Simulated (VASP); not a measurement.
# Mo4HS8 in VASP: single point with PBE+D3(BJ)

Aim: the single point of Mo4HS8 with PBE+D3(BJ).

Program: VASP 6.6.1. These are calculated values, not measurements. Logs are shortened: lines on timing, memory, paths and dates and some standing lists are left out, and cuts for length are marked.

## Step 1: The cell of the first run

The cell holds a slab with vacuum, 13 atoms: a = 6.309 Å, b = 6.309 Å, c = 23.435 Å, α = 90.00°, β = 90.00°, γ = 120.00°.

## Step 2: Single point, PBE+D3(BJ), collinear spin

File INCAR:

```
SYSTEM = Mo4HS8
  ALGO = Normal
  DIPOL = 0.5 0.5 0.500
  EDIFF = 1E-6
  ENCUT = 520
  GGA = PE
  IDIPOL = 3
  ISIF = 2
  ISMEAR = 0
  ISPIN = 2
  IVDW = 12
  KPAR = 4
  LASPH = .True.
  LCHARG = .False.
  LDIPOL = .True.
  LMAXMIX = 4
  LORBIT = 11
  LREAL = .False.
  LWAVE = .False.
  MAGMOM = 0 0 0 0 0 0 0 0 0 0 0 0 1
  NBANDS = 68
  NELM = 150
  PREC = Accurate
  SIGMA = 0.05
```

File KPOINTS:

```
k-points
0
Gamma
  6 6 1
  0 0 0
```

File POSCAR:

```
Mo4HS8
1.0
    6.3091220096     -0.0000000057      0.0000000000
   -3.1545609999      5.4638599388      0.0000000000
    0.0000000000      0.0000000000     23.4354671976
S Mo H
8 4 1
Direct
    0.3339186304      0.1660813696      0.4276812989
    0.3339186304      0.6678372608      0.4276812989
    0.8321627392      0.1660813696      0.4276812989
    0.8333333333      0.6666666667      0.4234804461
    0.3408973924      0.1591026076      0.5606635223
    0.3408973924      0.6817947847      0.5606635223
    0.8182052153      0.1591026076      0.5606635223
    0.8333333333      0.6666666667      0.5635532488
    0.1666666667      0.3333333333      0.4946271713
    0.1521212967      0.8260606484      0.4937540960
    0.6739393516      0.3478787033      0.4937540960
    0.6739393516      0.8260606484      0.4937540960
    0.1666666667      0.3333333333      0.5685288719
```

Potentials or basis: VASP PAW PBE potentials, release 64 (S, Mo_sv, H).

The run is started by

```console
cat potpaw_PBE.64/S/POTCAR potpaw_PBE.64/Mo_sv/POTCAR potpaw_PBE.64/H/POTCAR > POTCAR
mpirun -np 4 vasp_std > vasp.out
```

OUTCAR:

```text
SYSTEM = Mo4HS8
   EDIFF = 1E-6
   ENCUT = 520
   GGA = PE
   ISIF = 2
   ISMEAR = 0
   ISPIN = 2
   IVDW = 12
   LASPH = .True.
   LORBIT = 11
   LREAL = .False.
   NELM = 150
   PREC = Accurate
 IVDW          = 12

 ion  position               nearest neighbor table
   1  0.334  0.166  0.428-   9 2.41  11 2.42  10 2.42
   2  0.334  0.668  0.428-   9 2.41  12 2.42  10 2.42
   3  0.832  0.166  0.428-   9 2.41  12 2.42  11 2.42
   4  0.833  0.667  0.423-  10 2.40  12 2.40  11 2.40
   5  0.341  0.159  0.561-  11 2.41  10 2.41   9 2.45
   6  0.341  0.682  0.561-  12 2.41  10 2.41   9 2.45
   7  0.818  0.159  0.561-  12 2.41  11 2.41   9 2.45
   8  0.833  0.667  0.564-  10 2.39  12 2.39  11 2.39
   9  0.167  0.333  0.495-  13 1.73   1 2.41   3 2.41   2 2.41   7 2.45   5 2.45   6 2.45  11 3.16
                            10 3.16  12 3.16  12 3.16  11 3.16  10 3.16
  10  0.152  0.826  0.494-   8 2.39   4 2.40   5 2.41   6 2.41   1 2.42   2 2.42  12 3.02  11 3.02
                             9 3.16   9 3.16  12 3.29  11 3.29
  11  0.674  0.348  0.494-   8 2.39   4 2.40   5 2.41   7 2.41   1 2.42   3 2.42  10 3.02  12 3.02
                             9 3.16   9 3.16  10 3.29  12 3.29
  12  0.674  0.826  0.494-   8 2.39   4 2.40   6 2.41   7 2.41   2 2.42   3 2.42  10 3.02  11 3.02
                             9 3.16   9 3.16  10 3.29  11 3.29
  13  0.167  0.333  0.569-   9 1.73

  LATTYP: Found a hexagonal cell.
 ALAT       =     6.3091220096
 C/A-ratio  =     3.7145370088

  Lattice vectors:

 A1 = (   6.3091220096,  -0.0000000057,   0.0000000000)
 A2 = (  -3.1545609999,   5.4638599388,   0.0000000000)
 A3 = (   0.0000000000,   0.0000000000,  23.4354671976)

Analysis of symmetry for initial positions (statically):
=====================================================================
 Subroutine PRICEL returns:
 Original cell was already a primitive cell.

 Routine SETGRP: Setting up the symmetry group for a
 hexagonal supercell.

 Subroutine GETGRP returns: Found  6 space group operations
 (whereof  2 operations were pure point group operations)
 out of a pool of 24 trial point group operations.

The static configuration has the point symmetry C_1h.
 The point group associated with its full space group is C_3v.

Analysis of symmetry for dynamics (positions and initial velocities):
=====================================================================
 Subroutine PRICEL returns:
 Original cell was already a primitive cell.

 Routine SETGRP: Setting up the symmetry group for a
 hexagonal supercell.

[... 656 lines left out ...]
 k-point     1 :       0.0000    0.0000    0.0000
  band No.  band energies     occupation
      1     -63.3216      1.00000
      2     -63.1483      1.00000
      3     -63.1136      1.00000
      4     -63.1136      1.00000
      5     -37.5853      1.00000
      6     -37.5853      1.00000
[... 458 lines left out ...]
     63       0.5344      0.00000
     64       1.1911      0.00000
 [bands above 64 left out]

------------------------ aborting loop because EDIFF is reached ----------------------------------------

 vacuum level on the upper side and lower side of the slab       (xc-potential included)        -0.260         0.079

 Edisp (eV)   -3.93961

 E8    (eV) :    -1.6896

  FORCE on cell =-STRESS in cart. coord.  units (eV):
  Direction    XX          YY          ZZ          XY          YZ          ZX
  --------------------------------------------------------------------------------------
  -------------------------------------------------------------------------------------
  Total       3.30573     3.30573    -0.39838    -0.00000     0.00000     0.00000
  in kB       6.55595     6.55595    -0.79006    -0.00000     0.00000     0.00000
  external pressure =        4.11 kB  Pullay stress =        0.00 kB

 VOLUME and BASIS-vectors are now :
 -----------------------------------------------------------------------------
  energy-cutoff  :      520.00
  volume of cell :      807.87
      direct lattice vectors                 reciprocal lattice vectors
     6.309122010 -0.000000006  0.000000000     0.158500660  0.091510398  0.000000000
    -3.154561000  5.463859939  0.000000000     0.000000000  0.183020797  0.000000000
     0.000000000  0.000000000 23.435467198     0.000000000  0.000000000  0.042670368

 POSITION                                       TOTAL-FORCE (eV/Angst)
 -----------------------------------------------------------------------------------
      1.58282      0.90745     10.02291        -0.005436      0.003138      0.014528
      0.00000      3.64897     10.02291        -0.000000     -0.006276      0.014528
      4.72630      0.90745     10.02291         0.005436      0.003138      0.014528
      3.15456      3.64257      9.92446         0.000000      0.000000      0.042379
      1.64886      0.86931     13.13941        -0.012821      0.007402     -0.025052
      0.00000      3.72523     13.13941        -0.000000     -0.014804     -0.025052
      4.66026      0.86931     13.13941         0.012821      0.007402     -0.025052
      3.15456      3.64257     13.20713         0.000000     -0.000000     -0.021581
      0.00000      1.82129     11.59182         0.000000      0.000000      0.011611
     -1.64611      4.51348     11.57136        -0.011685     -0.006747     -0.001404
      3.15456      1.90076     11.57136         0.000000      0.013493     -0.001404
      1.64611      4.51348     11.57136         0.011685     -0.006747     -0.001404
      0.00000      1.82129     13.32374         0.000000     -0.000000      0.003374
 -----------------------------------------------------------------------------------
    total drift:                                0.000003     -0.000002     -0.000926

  FREE ENERGIE OF THE ION-ELECTRON SYSTEM (eV)
  ---------------------------------------------------
  free  energy   TOTEN  =       -92.3344077150 eV

  energy  without entropy=      -92.3309747276  energy(sigma->0) =      -92.33269122

 vacuum level on the upper side and lower side of the slab         3.212         3.525

 total charge

# of ion       s       p       d       tot
------------------------------------------
    1        1.364   2.339   0.000   3.703
    2        1.364   2.339   0.000   3.703
    3        1.364   2.339   0.000   3.703
    4        1.365   2.339   0.000   3.704
    5        1.362   2.340   0.000   3.702
    6        1.362   2.340   0.000   3.702
    7        1.362   2.340   0.000   3.702
    8        1.362   2.350   0.000   3.712
    9        2.290   6.226   4.015  12.532
   10        2.294   6.221   3.965  12.480
   11        2.294   6.221   3.965  12.480
   12        2.294   6.221   3.965  12.480
   13        0.469   0.036   0.000   0.505
--------------------------------------------------
tot         20.545  43.653  15.910  80.108

 magnetization (x)

# of ion       s       p       d       tot
------------------------------------------
    1       -0.000  -0.000   0.000  -0.000
    2       -0.000  -0.000   0.000  -0.000
    3       -0.000  -0.000   0.000  -0.000
    4       -0.000  -0.000   0.000  -0.000
    5       -0.000  -0.000   0.000  -0.000
    6       -0.000  -0.000   0.000  -0.000
    7       -0.000  -0.000   0.000  -0.000
    8       -0.000  -0.000   0.000  -0.000
    9        0.000  -0.000   0.000   0.000
   10       -0.000  -0.000  -0.000  -0.000
   11       -0.000  -0.000  -0.000  -0.000
   12       -0.000  -0.000  -0.000  -0.000
   13       -0.000  -0.000   0.000  -0.000
--------------------------------------------------
tot         -0.000  -0.000   0.000  -0.000
```

stdout:

```text
POSCAR found type information on POSCAR S MoH
 POSCAR found :  3 types and      13 ions
 scaLAPACK will be used
 LDA part: xc-table for (Slater+PW92), standard interpolation
 POSCAR, INCAR and KPOINTS ok, starting setup
 FFT: planning ... GRIDC
 FFT: planning ... GRID_SOFT
 FFT: planning ... GRID
 WAVECAR not read
 entering main loop
```

It took 19 min on 4 MPI ranks of Intel Xeon Platinum 8375C at 2.90GHz (Ice Lake), shared host; peak memory 1.6 GiB.

What came out:

* Free energy: -92.3344 eV
* Largest force: 0.042 eV/Å
* Net moment: 0.00 μB per cell
* Valence electrons inside the program's atomic spheres: S 3.70, 3.71 (each value once); Mo 12.53, 12.48 (each value once); H 0.51
* Dispersion energy per atom: -0.303 eV

Forces on the atoms (eV/Å):
```
S   -0.005  0.003  0.015
S    0.000 -0.006  0.015
S    0.005  0.003  0.015
S    0.000  0.000  0.042
S   -0.013  0.007 -0.025
S    0.000 -0.015 -0.025
S    0.013  0.007 -0.025
S    0.000  0.000 -0.022
Mo   0.000  0.000  0.012
Mo  -0.012 -0.007 -0.001
Mo   0.000  0.013 -0.001
Mo   0.012 -0.007 -0.001
H    0.000  0.000  0.003
```

Levels at points of the mesh, in eV from the Fermi level:
Spin up:
| k point | band 48 | band 49 | band 50 | band 51 | band 52 | band 53 | band 54 | band 55 | band 56 | band 57 |
| --- | --- | --- | --- | --- | --- | --- | --- | --- | --- | --- |
| (0.00, 0.00, 0.00) | -2.65 | -2.65 | -2.29 | -2.29 | -1.97 | 0.58 | 0.62 | 0.62 | 0.94 | 1.00 |
| (0.50, 0.00, 0.00) | -3.15 | -2.80 | -2.52 | -2.44 | -1.90 | -0.10 | 0.25 | 0.35 | 0.56 | 0.61 |
Spin down:
| k point | band 50 | band 51 | band 52 | band 53 | band 54 | band 55 |
| --- | --- | --- | --- | --- | --- | --- |
| (0.00, 0.00, 0.00) | -2.29 | -2.29 | -1.97 | 0.58 | 0.62 | 0.62 |
| (0.50, 0.00, 0.00) | -2.52 | -2.44 | -1.90 | -0.10 | 0.25 | 0.35 |
